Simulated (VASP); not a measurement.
# Cd (Fm-3m) in VASP: a series of runs

Cd is run at these levels: PBE; tasks: single point.

All numbers are computed with VASP 6.6.1; they aren't measurements. Logs are shortened: lines on timing, memory, paths and dates and some standing lists are left out, and cuts for length are marked.

## 1. The cell of the first run

It takes space group Fm-3m (No. 225, cubic). The conventional cell has a = 4.503 Å, b = 4.503 Å, c = 4.503 Å, α = 90.00°, β = 90.00°, γ = 90.00°. Cd (site symmetry m-3m) has 12 Cd at 3.18 Å within 4.2 Å.

This isn't the form of Cd at room conditions, which is hcp.

## 2. Single point, PBE, non-collinear spin, zero start, spin-orbit coupling

INCAR reads:

```
SYSTEM = Cd
ALGO     = Normal         ! electronic algorithm
EDIFF    = 1E-7           ! SCF threshold, eV
ENCUT    = 520            ! plane-wave cutoff, eV
GGA      = PE             ! functional
GGA_COMPAT= .FALSE.      
ISIF     = 2              ! what is computed and relaxed
ISMEAR   = -1             ! smearing method
LASPH    = .TRUE.         ! aspherical terms in the spheres
LCHARG   = .FALSE.        ! write CHGCAR
LORBIT   = 11             ! projections on sites
LORBMOM  = .TRUE.       
LREAL    = .FALSE.        ! projectors in reciprocal space
LSORBIT  = .TRUE.         ! spin-orbit coupling
LWAVE    = .FALSE.        ! write WAVECAR
MAGMOM   = 0 0 0          ! initial moments
NBANDS   = 23             ! bands
NELM     = 150            ! most SCF steps
PREC     = Accurate       ! precision mode
SIGMA    = 0.05           ! smearing width, eV
```

KPOINTS reads:

```
k-points
0
G
  16 16 16
  0 0 0
```

POSCAR reads:

```
Cd
1.0
    0.0000000000      2.2513320738      2.2513320738
    2.2513320738      0.0000000000      2.2513320738
    2.2513320738      2.2513320738      0.0000000000
Cd
1
Direct
    0.0000000000      0.0000000000      0.0000000000
```

Potentials or basis: VASP PAW PBE potentials, release 64 (Cd).

Launch:

```sh
$ cat potpaw_PBE.64/Cd/POTCAR > POTCAR
$ mpirun -np 1 vasp_ncl > vasp.out
```

OUTCAR:

```text
SYSTEM = Cd
   EDIFF = 1E-7
   ENCUT = 520
   GGA = PE
   ISIF = 2
   ISMEAR = -1
   LASPH = .TRUE.
   LORBIT = 11
   LREAL = .FALSE.
   LSORBIT = .TRUE.
   NELM = 150
   PREC = Accurate

 ion  position               nearest neighbor table
   1  0.000  0.000  0.000-

  LATTYP: Found a face centered cubic cell.
 ALAT       =     4.5026641476

  Lattice vectors:

 A1 = (   0.0000000000,   2.2513320738,   2.2513320738)
 A2 = (   2.2513320738,   0.0000000000,   2.2513320738)
 A3 = (   2.2513320738,   2.2513320738,   0.0000000000)

Analysis of symmetry for initial positions (statically):
=====================================================================
 Subroutine PRICEL returns:
 Original cell was already a primitive cell.

 Routine SETGRP: Setting up the symmetry group for a
 face centered cubic supercell.

 Subroutine GETGRP returns: Found 48 space group operations
 (whereof 48 operations were pure point group operations)
 out of a pool of 48 trial point group operations.

The static configuration has the point symmetry O_h .

Analysis of symmetry for dynamics (positions and initial velocities):
=====================================================================
 Subroutine PRICEL returns:
 Original cell was already a primitive cell.

 Routine SETGRP: Setting up the symmetry group for a
 face centered cubic supercell.

 Subroutine GETGRP returns: Found 48 space group operations
 (whereof 48 operations were pure point group operations)
 out of a pool of 48 trial point group operations.

The dynamic configuration has the point symmetry O_h .

Analysis of structural, dynamic, and magnetic symmetry:
=====================================================================
 Subroutine PRICEL returns:
 Original cell was already a primitive cell.

 Routine SETGRP: Setting up the symmetry group for a
 face centered cubic supercell.

 Subroutine GETGRP returns: Found 48 space group operations
 (whereof 48 operations were pure point group operations)
 out of a pool of 48 trial point group operations.

The overall configuration has the point symmetry O_h .

 Subroutine INISYM returns: Found 48 space group operations
 (whereof 48 operations are pure point group operations),
 and found     1 'primitive' translations

----------------------------------------------------------------------------------------

                                     Primitive cell

[... 137 lines left out ...]

 E-fermi :   2.5128     XC(G=0): -10.7524

 val. band max:        2.5000117436   @ k =  -0.3750   0.1875   0.0625
 cond. band min:       2.5128298568   @ k =   0.4375   0.0000   0.0000
 fundamental gap:      0.0128181132
 Fermi energy:         2.5127952030

 k-point     1 :       0.0000    0.0000    0.0000
  band No.  band energies     occupation
      1      -6.8017      1.00000
      2      -6.8017      1.00000
      3      -6.8017      1.00000
      4      -6.8017      1.00000
      5      -6.2317      1.00000
      6      -6.2317      1.00000
[... 613 lines left out ...]
     22      20.3730      0.00000
     23      20.4465      0.00000

 [... further k-points ...]
[... 5 lines left out ...]
  --------------------------------------------------------------------------------------
  -------------------------------------------------------------------------------------
  Total        0.0411993      0.0411993      0.0411993      0.0000000      0.0000000      0.0000000
  in kB        2.8923561      2.8923561      2.8923561      0.0000000      0.0000000      0.0000000
  external PRESSURE =       2.8923561 kB  Pullay stress =       0.0000000 kB

 VOLUME and BASIS-vectors are now :
 -----------------------------------------------------------------------------
  energy-cutoff  :      520.00
  volume of cell :       22.82
      direct lattice vectors                 reciprocal lattice vectors
     0.000000000  2.251332074  2.251332074    -0.222090737  0.222090737  0.222090737
     2.251332074  0.000000000  2.251332074     0.222090737 -0.222090737  0.222090737
     2.251332074  2.251332074  0.000000000     0.222090737  0.222090737 -0.222090737

 POSITION                                       TOTAL-FORCE (eV/Angst)
 -----------------------------------------------------------------------------------
      0.00000      0.00000      0.00000        -0.000000      0.000000     -0.000000
 -----------------------------------------------------------------------------------
    total drift:                                0.000000     -0.000000     -0.000000

  FREE ENERGIE OF THE ION-ELECTRON SYSTEM (eV)
  ---------------------------------------------------
  free  energy   TOTEN  =        -0.7667912132 eV

  energy  without entropy=       -0.7628483976  energy(sigma->0) =       -0.76481981

 orbital moment (x)

 # of ion     p       d       tot
 ----------------------------------------
  1        -0.000  -0.000  -0.000
 ----------------------------------------
           -0.000  -0.000  -0.000

 orbital moment (y)

 # of ion     p       d       tot
 ----------------------------------------
  1         0.000   0.000   0.000
 ----------------------------------------
            0.000   0.000   0.000

 orbital moment (z)

 # of ion     p       d       tot
 ----------------------------------------
  1         0.000   0.000   0.000
 ----------------------------------------
            0.000   0.000   0.000

 Spin-Orbit-Coupling matrix elements

 Ion:    1  E_soc:     -0.0571684
 l=   1
     0.0000000    -0.0024055    -0.0024055
    -0.0024055     0.0000000    -0.0024055
    -0.0024055    -0.0024055     0.0000000
 l=   2
     0.0000000    -0.0014053     0.0000000    -0.0014053    -0.0057173
    -0.0014053     0.0000000    -0.0042880    -0.0014053    -0.0014293
     0.0000000    -0.0042880     0.0000000    -0.0042880     0.0000000
    -0.0014053    -0.0014053    -0.0042880     0.0000000    -0.0014293
    -0.0057173    -0.0014293     0.0000000    -0.0014293     0.0000000
 l=   3
     0.0000000     0.0000000     0.0000000     0.0000000     0.0000000     0.0000000     0.0000000
     0.0000000     0.0000000     0.0000000     0.0000000     0.0000000     0.0000000     0.0000000
     0.0000000     0.0000000     0.0000000     0.0000000     0.0000000     0.0000000     0.0000000
     0.0000000     0.0000000     0.0000000     0.0000000     0.0000000     0.0000000     0.0000000
     0.0000000     0.0000000     0.0000000     0.0000000     0.0000000     0.0000000     0.0000000
     0.0000000     0.0000000     0.0000000     0.0000000     0.0000000     0.0000000     0.0000000
     0.0000000     0.0000000     0.0000000     0.0000000     0.0000000     0.0000000     0.0000000

 total charge

# of ion       s       p       d       tot
------------------------------------------
    1        0.539   0.258   9.492  10.289

 magnetization (x)

# of ion       s       p       d       tot
------------------------------------------
    1       -0.000   0.000   0.000  -0.000

 magnetization (y)

# of ion       s       p       d       tot
------------------------------------------
    1       -0.000  -0.000   0.000  -0.000

 magnetization (z)

# of ion       s       p       d       tot
------------------------------------------
    1        0.000   0.000   0.000   0.000
```

OSZICAR:

```text
N       E                     dE             d eps       ncg     rms          rms(c)
DAV:   1     0.928299812767E+02    0.92830E+02   -0.64052E+03  6846   0.104E+03
DAV:   2     0.159312348071E+01   -0.91237E+02   -0.85737E+02  7412   0.290E+02
DAV:   3    -0.802659663246E+00   -0.23958E+01   -0.23916E+01  7848   0.526E+01
DAV:   4    -0.807031895775E+00   -0.43722E-02   -0.43721E-02  7665   0.225E+00
DAV:   5    -0.807045956273E+00   -0.14060E-04   -0.14060E-04  8213   0.119E-01    0.289E+00
DAV:   6    -0.767875703117E+00    0.39170E-01   -0.80839E-02  7923   0.432E+00    0.235E+00
DAV:   7    -0.766429940401E+00    0.14458E-02   -0.87375E-03  7881   0.109E+00    0.117E+00
DAV:   8    -0.766740755689E+00   -0.31082E-03   -0.13756E-03  7287   0.516E-01    0.234E-01
DAV:   9    -0.766765222299E+00   -0.24467E-04   -0.51018E-06  8179   0.275E-02    0.443E-02
DAV:  10    -0.766790826724E+00   -0.25604E-04   -0.18524E-05  7209   0.438E-02    0.114E-02
DAV:  11    -0.766791334942E+00   -0.50822E-06   -0.76339E-07  7980   0.136E-02    0.930E-04
DAV:  12    -0.766791229533E+00    0.10541E-06   -0.82076E-09  4770   0.786E-04    0.525E-04
DAV:  13    -0.766791213151E+00    0.16382E-07   -0.56305E-10  4203   0.272E-04
   1 F= -.76679121E+00 E0= -.76481981E+00  d E =-.394282E-02  mag=     0.0000    -0.0000    -0.0000
```

stdout:

```text
POSCAR found type information on POSCAR Cd
 POSCAR found :  1 types and       1 ions
 scaLAPACK will be used
 LDA part: xc-table for (Slater+PW92), standard interpolation
 POSCAR, INCAR and KPOINTS ok, starting setup
 FFT: planning ... GRIDC
 FFT: planning ... GRID_SOFT
 FFT: planning ... GRID
 WAVECAR not read
 entering main loop
```

It took 64 s on 1 thread of Intel Xeon Platinum 8488C (Sapphire Rapids), shared host; peak memory 0.26 GiB.

Results:

* Free energy: -0.7668 eV
* Pressure: 0.3 GPa
* Net moment: 0.00 μB per cell
* Valence electrons inside the program's atomic spheres: Cd 10.29

Moments on the atoms (μB; x, y, z):
```
Cd  0.00 0.00 0.00
```

## 3. Single point, PBE, non-collinear spin, zero start, spin-orbit coupling

INCAR reads:

```
ALGO = Normal
EDIFF = 1E-7
ENCUT = 520
GGA = PE
GGA_COMPAT = F
ISIF = 2
ISMEAR = -1
LASPH = T
LCHARG = F
LORBIT = 11
LORBMOM = T
LREAL = F
LSORBIT = T
LWAVE = F
MAGMOM = 0 0 0
NBANDS = 23
NELM = 150
PREC = Accurate
SIGMA = 0.05
```

KPOINTS reads:

```
k-points
0
Gamma
  16 16 16
```

POSCAR is that of step 2.

Potentials or basis: VASP PAW PBE potentials, release 64 (Cd).

Launch:

```sh
$ cat potpaw_PBE.64/Cd/POTCAR > POTCAR
$ mpirun -np 1 vasp_ncl > vasp.out
```

It took 58 s on 1 thread of Intel Xeon Platinum 8488C (Sapphire Rapids), shared host; peak memory 0.26 GiB.

Results (log left out):

```yaml
Free_energy: -0.7668 eV
Pressure: 0.3 GPa
Net_moment: 0.00 μB per cell
Valence_electrons_inside_the_program's_atomic_spheres: Cd 10.29
```

Moments on the atoms (μB; x, y, z):
```
Cd  0.00 0.00 0.00
```
